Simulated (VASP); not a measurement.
# SiO2 (P4_32_12) in VASP: single point with r2SCAN

Aim: the single point of SiO2 with r2SCAN.

All numbers are computed with VASP 6.6.1; they aren't measurements. Logs are shortened: lines on timing, memory, paths and dates and some standing lists are left out, and cuts for length are marked.

### 1 The cell of the first run

The structure is tetragonal, space group P4_32_12 (No. 96). Conventional cell: a = 4.979 Å, b = 4.979 Å, c = 6.915 Å, α = 90.00°, β = 90.00°, γ = 90.00°. Si (site symmetry 2) has 4 O at 1.61 Å within 2.1 Å. O (site symmetry 1) has 2 Si at 1.61 Å within 2.1 Å.

### 2 Single point, r2SCAN

POSCAR

```
SiO2
1.0
    4.9791834864      0.0000000000      0.0000000000
    0.0000000000      4.9791834864      0.0000000000
    0.0000000000      0.0000000000      6.9149642955
Si O
4 8
Direct
    0.8024550271      0.8024550271      0.5000000000
    0.6975449729      0.3024550271      0.2500000000
    0.1975449729      0.1975449729      0.0000000000
    0.3024550271      0.6975449729      0.7500000000
    0.2618307318      0.3907355320      0.8185481899
    0.1092644680      0.7618307318      0.5685481899
    0.7381692682      0.6092644680      0.3185481899
    0.8907355320      0.2381692682      0.0685481899
    0.7618307318      0.1092644680      0.4314518101
    0.6092644680      0.7381692682      0.6814518101
    0.2381692682      0.8907355320      0.9314518101
    0.3907355320      0.2618307318      0.1814518101
```

INCAR.step1

```
PREC = Accurate
ENCUT = 520
ISMEAR = 0
SIGMA = 0.01
LREAL = False
LASPH = True
NELM = 100
NBANDS = 44
GGA = PE
ALGO = Normal
EDIFF = 1E-4
LWAVE = True
LCHARG = False
```

INCAR.step2

```
PREC = Accurate
ENCUT = 520
EDIFF = 1E-6
ISMEAR = 0
SIGMA = 0.01
LREAL = False
LASPH = True
NELM = 100
ALGO = Normal
ISIF = 2
LWAVE = False
LCHARG = True
METAGGA = R2SCAN
LMIXTAU = True
LELF = True
LVHAR = True
NBANDS = 44
ISTART = 1
```

KPOINTS

```
Automatic mesh
0
Gamma
  6 6 4
```

Potentials or basis: VASP PAW PBE potentials, release 64 (Si, O).

On the command line:

```console
$ cat potpaw_PBE.64/Si/POTCAR potpaw_PBE.64/O/POTCAR > POTCAR
$ cp INCAR.step1 INCAR
$ mpirun -np 1 vasp_std > vasp.out
$ cp INCAR.step2 INCAR
$ mpirun -np 1 vasp_std > vasp.out
```

OUTCAR:

```text
PREC = Accurate
   ENCUT = 520
   EDIFF = 1E-6
   ISMEAR = 0
   LREAL = False
   LASPH = True
   NELM = 100
   ISIF = 2
   METAGGA = R2SCAN
   ISTART = 1

 ion  position               nearest neighbor table
   1  0.802  0.802  0.500-   6 1.61   9 1.61   7 1.61  10 1.61   2 3.08   4 3.08   2 3.08   4 3.08

   2  0.698  0.302  0.250-   7 1.61  12 1.61   9 1.61   8 1.61   1 3.08   3 3.08   1 3.08   3 3.08

   3  0.198  0.198  0.000-   8 1.61  11 1.61   5 1.61  12 1.61   2 3.08   4 3.08   4 3.08   2 3.08

   4  0.302  0.698  0.750-   5 1.61  10 1.61   6 1.61  11 1.61   1 3.08   3 3.08   3 3.08   1 3.08

   5  0.262  0.391  0.819-   4 1.61   3 1.61
   6  0.109  0.762  0.569-   1 1.61   4 1.61
   7  0.738  0.609  0.319-   2 1.61   1 1.61
   8  0.891  0.238  0.069-   3 1.61   2 1.61
   9  0.762  0.109  0.431-   1 1.61   2 1.61
  10  0.609  0.738  0.681-   4 1.61   1 1.61
  11  0.238  0.891  0.931-   3 1.61   4 1.61
  12  0.391  0.262  0.181-   2 1.61   3 1.61

  LATTYP: Found a simple tetragonal cell.
 ALAT       =     4.9791834864
 C/A-ratio  =     1.3887747488

  Lattice vectors:

 A1 = (   4.9791834864,   0.0000000000,   0.0000000000)
 A2 = (   0.0000000000,   4.9791834864,   0.0000000000)
 A3 = (   0.0000000000,   0.0000000000,   6.9149642955)

Analysis of symmetry for initial positions (statically):
=====================================================================
 Subroutine PRICEL returns:
 Original cell was already a primitive cell.

 Routine SETGRP: Setting up the symmetry group for a
 simple tetragonal supercell.

 Subroutine GETGRP returns: Found  8 space group operations
 (whereof  2 operations were pure point group operations)
 out of a pool of 16 trial point group operations.

The static configuration has the point symmetry C_2 .
 The point group associated with its full space group is D_4 .

Analysis of symmetry for dynamics (positions and initial velocities):
=====================================================================
 Subroutine PRICEL returns:
 Original cell was already a primitive cell.

 Routine SETGRP: Setting up the symmetry group for a
 simple tetragonal supercell.

 Subroutine GETGRP returns: Found  8 space group operations
 (whereof  2 operations were pure point group operations)
 out of a pool of 16 trial point group operations.

The dynamic configuration has the point symmetry C_2 .
 The point group associated with its full space group is D_4 .

 Subroutine INISYM returns: Found  8 space group operations
 (whereof  2 operations are pure point group operations),
 and found     1 'primitive' translations

----------------------------------------------------------------------------------------

                                     Primitive cell

  volume of cell :     171.4376

  direct lattice vectors                    reciprocal lattice vectors
     4.979183486  0.000000000  0.000000000     0.200836142  0.000000000  0.000000000
     0.000000000  4.979183486  0.000000000     0.000000000  0.200836142  0.000000000
     0.000000000  0.000000000  6.914964295     0.000000000  0.000000000  0.144613906

  length of vectors
     4.979183486  4.979183486  6.914964295     0.200836142  0.200836142  0.144613906

  position of ions in fractional coordinates (direct lattice)
     0.802455027  0.802455027  0.500000000
     0.697544973  0.302455027  0.250000000
     0.197544973  0.197544973  0.000000000
     0.302455027  0.697544973  0.750000000
     0.261830732  0.390735532  0.818548190
     0.109264468  0.761830732  0.568548190
     0.738169268  0.609264468  0.318548190
     0.890735532  0.238169268  0.068548190
     0.761830732  0.109264468  0.431451810
     0.609264468  0.738169268  0.681451810
     0.238169268  0.890735532  0.931451810
     0.390735532  0.261830732  0.181451810

  ion indices of the primitive-cell ions
   primitive index   ion index
                 1           1
                 2           2
                 3           3
                 4           4
                 5           5
                 6           6
                 7           7
                 8           8
                 9           9
                10          10
                11          11
                12          12

----------------------------------------------------------------------------------------

 KPOINTS: Automatic mesh

Automatic generation of k-mesh.
 Grid dimensions read from file:
 generate k-points for:    6    6    4

 Generating k-lattice:

  Cartesian coordinates                     Fractional coordinates (reciprocal lattice)
     0.033472690  0.000000000  0.000000000     0.166666667  0.000000000  0.000000000
     0.000000000  0.033472690  0.000000000     0.000000000  0.166666667  0.000000000
     0.000000000  0.000000000  0.036153477     0.000000000  0.000000000  0.250000000

  Length of vectors
     0.033472690  0.033472690  0.036153477

  Shift w.r.t. Gamma in fractional coordinates (k-lattice)
     0.000000000  0.000000000  0.000000000

 Subroutine IBZKPT returns following result:
 ===========================================

 Found     30 irreducible k-points:

 Following reciprocal coordinates:
            Coordinates               Weight
  0.000000  0.000000  0.000000      1.000000
  0.166667  0.000000  0.000000      4.000000
  0.333333  0.000000  0.000000      4.000000
  0.500000  0.000000  0.000000      2.000000
  0.166667  0.166667  0.000000      4.000000
  0.333333  0.166667  0.000000      8.000000
[... 16 lines left out ...]
  0.333333  0.000000  0.500000      4.000000
  0.500000  0.000000  0.500000      2.000000
 [... further k-points ...]
   k-points           NKPTS =     30   k-points in BZ     NKDIM =     30   number of bands    NBANDS=     44
   number of dos      NEDOS =    301   number of ions     NIONS =     12
   total plane-waves  NPLWV =  86400
   dimension x,y,z NGX =    40 NGY =   40 NGZ =   54
   dimension x,y,z NGXF=    80 NGYF=   80 NGZF=  108
   ions per type =               4   8
   NGX,Y,Z   is equivalent  to a cutoff of  13.36, 13.36, 12.98 a.u.
   NGXF,Y,Z  is equivalent  to a cutoff of  26.71, 26.71, 25.96 a.u.
 SYSTEM =  unknown system
   PREC   = accura    normal or accurate (medium, high low for compatibility)
   ISTART =      1    job   : 0-new  1-cont  2-samecut
   ICHARG =      0    charge: 1-file 2-atom 10-const
   ISPIN  =      1    spin polarized calculation?
   LNONCOLLINEAR =      F non collinear calculations
   LSORBIT =      F    spin-orbit coupling
   LASPH  =      T    aspherical Exc in radial PAW
   ENCUT  =  520.0 eV  38.22 Ry    6.18 a.u.   9.26  9.26 12.86*2*pi/ulx,y,z
   NELM   =    100;   NELMIN=  2; NELMDL=  0     # of ELM steps
   EDIFF  = 0.1E-05   stopping-criterion for ELM
   LREAL  =      F    real-space projection
   EDIFFG = 0.1E-04   stopping-criterion for IOM
   NSW    =      0    number of steps for IOM
   IBRION =     -1    ionic relax: 0-MD 1-quasi-New 2-CG
   NFREE  =      0    steps in history (QN), initial steepest desc. (CG)
   ISIF   =      2    stress and relaxation
   ISYM   =      2    0-nonsym 1-usesym 2-fastsym
   POTIM  = 0.5000    time-step for ionic-motion
   TEBEG  =    0.0;   TEEND  =   0.0 temperature during run
   PSTRESS=    0.0 pullay stress
   NELECT =      64.0000    total number of electrons
   NUPDOWN=      -1.0000    fix difference up-down
   EMIN   =  10.00;   EMAX   =-10.00  energy-range for DOS
   EFERMI =   0.00;   METHOD = LEGACY
   ISMEAR =     0;   SIGMA  =   0.01  broadening in eV -4-tet -1-fermi 0-gaus
   EFERMI_NEDOS =   21; number of points for ismear=-14 and -15
   IALGO  =     38    algorithm
   IMIX   =      4    mixing-type and parameters
     AMIX     =   0.40;   BMIX     =  1.00
     AMIX_MAG =   1.60;   BMIX_MAG =  1.00
  volume/ion in A,a.u.               =      14.29        96.41
  Fermi-wavevector in a.u.,A,eV,Ry     =   1.178780  2.227571 18.905598  1.389522
  Thomas-Fermi vector in A             =   2.315103
   LORBIT       =      0    0 simple, 1 ext, 2 COOP (PROOUT), +10 PAW based schemes
   METAGGA = R2SCAN    functional components
   LHFCALC =     F    Hartree Fock is set to
   AEXX    =    0.0000 exact exchange contribution
   IVDW    =     0    specifies the selected vdW correction
   LEPSILON=     F    determine dielectric tensor
   LRPA    =     F    only Hartree local field effects (RPA)
 non-spin polarized calculation
 Gauss-broadening in eV      SIGMA  =   0.01
  energy-cutoff  :      520.00
  volume of cell :      171.44
 maximum number of plane-waves:      4646
 NGX is ok and might be reduce to    40

 number of electron      63.9999965 magnetization

 Free energy of the ion-electron system (eV)
  ---------------------------------------------------
  ext. energy  EPLUGINS =         0.00000000
  ---------------------------------------------------
  free energy    TOTEN  =      -119.16423643 eV

  energy without entropy =     -119.16423643  energy(sigma->0) =     -119.16423643

 E-fermi :  -0.2501     XC(G=0):  -8.8899

 val. band max:       -0.3052118512   @ k =   0.0000   0.0000   0.0000
 cond. band min:       6.0440826489   @ k =   0.0000   0.0000   0.0000
 fundamental gap:      6.3492945002
 Fermi energy:        -0.2501044437

 k-point     1 :       0.0000    0.0000    0.0000
  band No.  band energies     occupation
      1     -20.7554      2.00000
      2     -19.8539      2.00000
      3     -19.8539      2.00000
      4     -18.7209      2.00000
      5     -18.6747      2.00000
      6     -18.6690      2.00000
[... 36 lines left out ...]
     43      12.0185      0.00000
     44      12.2758      0.00000

 k-point     2 :       0.1667    0.0000    0.0000
  band No.  band energies     occupation
      1     -20.6972      2.00000
      2     -19.9122      2.00000
      3     -19.7858      2.00000
      4     -18.7580      2.00000
      5     -18.7245      2.00000
      6     -18.6879      2.00000
[... 36 lines left out ...]
     43      11.9909      0.00000
     44      12.2000      0.00000

 k-point     3 :       0.3333    0.0000    0.0000
  band No.  band energies     occupation
      1     -20.5349      2.00000
      2     -20.0773      2.00000
      3     -19.5930      2.00000
      4     -19.0033      2.00000
      5     -18.7319      2.00000
      6     -18.7179      2.00000
[... 36 lines left out ...]
     43      11.7211      0.00000
     44      12.3172      0.00000

 k-point     4 :       0.5000    0.0000    0.0000
  band No.  band energies     occupation
      1     -20.3076      2.00000
      2     -20.3076      2.00000
      3     -19.3111      2.00000
      4     -19.3111      2.00000
      5     -18.7334      2.00000
      6     -18.7334      2.00000
[... 882 lines left out ...]
     43      11.8931      0.00000
     44      11.8931      0.00000

 k-point    23 :       0.3333    0.0000    0.5000
  band No.  band energies     occupation
      1     -20.3623      2.00000
      2     -20.3623      2.00000
      3     -19.2583      2.00000
      4     -19.2583      2.00000
      5     -18.7096      2.00000
      6     -18.7096      2.00000
[... 36 lines left out ...]
     43      12.0677      0.00000
     44      12.0677      0.00000

 k-point    24 :       0.5000    0.0000    0.5000
  band No.  band energies     occupation
      1     -20.3017      2.00000
      2     -20.3017      2.00000
      3     -19.3313      2.00000
      4     -19.3313      2.00000
      5     -18.7185      2.00000
      6     -18.7185      2.00000
[... 36 lines left out ...]
     43      12.0989      0.00000
     44      12.0989      0.00000

 [... further k-points ...]

------------------------ aborting loop because EDIFF is reached ----------------------------------------

  FORCE on cell =-STRESS in cart. coord.  units (eV):
  Direction    XX          YY          ZZ          XY          YZ          ZX
  --------------------------------------------------------------------------------------
  -------------------------------------------------------------------------------------
  Total        0.2659621      0.2659621      0.2084794     -0.0000000      0.0000000      0.0000000
  in kB        2.4855597      2.4855597      1.9483521     -0.0000000      0.0000000      0.0000000
  external PRESSURE =       2.3064905 kB  Pullay stress =       0.0000000 kB

 VOLUME and BASIS-vectors are now :
 -----------------------------------------------------------------------------
  energy-cutoff  :      520.00
  volume of cell :      171.44
      direct lattice vectors                 reciprocal lattice vectors
     4.979183486  0.000000000  0.000000000     0.200836142  0.000000000  0.000000000
     0.000000000  4.979183486  0.000000000     0.000000000  0.200836142  0.000000000
     0.000000000  0.000000000  6.914964295     0.000000000  0.000000000  0.144613906

 POSITION                                       TOTAL-FORCE (eV/Angst)
 -----------------------------------------------------------------------------------
      3.99557      3.99557      3.45748         0.018980      0.018980      0.000000
      3.47320      1.50598      1.72874        -0.018980      0.018980      0.000000
      0.98361      0.98361      0.00000        -0.018980     -0.018980      0.000000
      1.50598      3.47320      5.18622         0.018980     -0.018980      0.000000
      1.30370      1.94554      5.66023        -0.000164     -0.002734      0.002556
      0.54405      3.79329      3.93149         0.002734     -0.000164      0.002556
      3.67548      3.03364      2.20275         0.000164      0.002734      0.002556
      4.43514      1.18589      0.47401        -0.002734      0.000164      0.002556
      3.79329      0.54405      2.98347        -0.000164      0.002734     -0.002556
      3.03364      3.67548      4.71221         0.002734      0.000164     -0.002556
      1.18589      4.43514      6.44096         0.000164     -0.002734     -0.002556
      1.94554      1.30370      1.25473        -0.002734     -0.000164     -0.002556
 -----------------------------------------------------------------------------------
    total drift:                                0.000000     -0.000000      0.000000

  FREE ENERGIE OF THE ION-ELECTRON SYSTEM (eV)
  ---------------------------------------------------
  free  energy   TOTEN  =      -119.1642364323 eV

  energy  without entropy=     -119.1642364323  energy(sigma->0) =     -119.16423643
```

Run time: 6.4 min. Hardware: 1 thread of Intel Xeon 6975P-C (Granite Rapids), shared host; peak memory 0.4 GiB.

Results:

- Free energy: -119.1642 eV
- Pressure: 0.2 GPa
- Largest force: 0.027 eV/Å
- Band gap on the k mesh: 6.35 eV

Forces in eV/Å, atoms in the order of the input:
```
Si   0.019  0.019  0.000
Si  -0.019  0.019  0.000
Si  -0.019 -0.019  0.000
Si   0.019 -0.019  0.000
O    0.000 -0.003  0.003
O    0.003  0.000  0.003
O    0.000  0.003  0.003
O   -0.003  0.000  0.003
O    0.000  0.003 -0.003
O    0.003  0.000 -0.003
O    0.000 -0.003 -0.003
O   -0.003  0.000 -0.003
```

Levels at points of the mesh, in eV from the valence-band top:
```csv
k point,band 29,band 30,band 31,band 32,band 33,band 34,band 35,band 36
"(0.00, 0.00, 0.00)",-0.69,-0.31,-0.31,0.00,6.35,9.63,9.63,10.12
"(0.50, 0.00, 0.00)",-0.65,-0.65,-0.50,-0.50,8.46,8.46,10.04,10.04
"(0.50, 0.50, 0.00)",-0.60,-0.60,-0.54,-0.54,9.45,9.45,9.64,9.64
"(0.00, 0.00, 0.50)",-0.55,-0.55,-0.40,-0.40,7.64,7.64,10.32,10.32
"(0.50, 0.00, 0.50)",-0.94,-0.94,-0.18,-0.18,8.91,8.91,9.61,9.61
"(0.50, 0.50, 0.50)",-0.62,-0.62,-0.62,-0.62,9.98,9.98,9.98,9.98
```

Caveat: the PAW data sets were made with another functional, which shifts forces and pressure a little. r2SCAN opens gaps a little over a GGA but as a rule still falls short of measured ones.
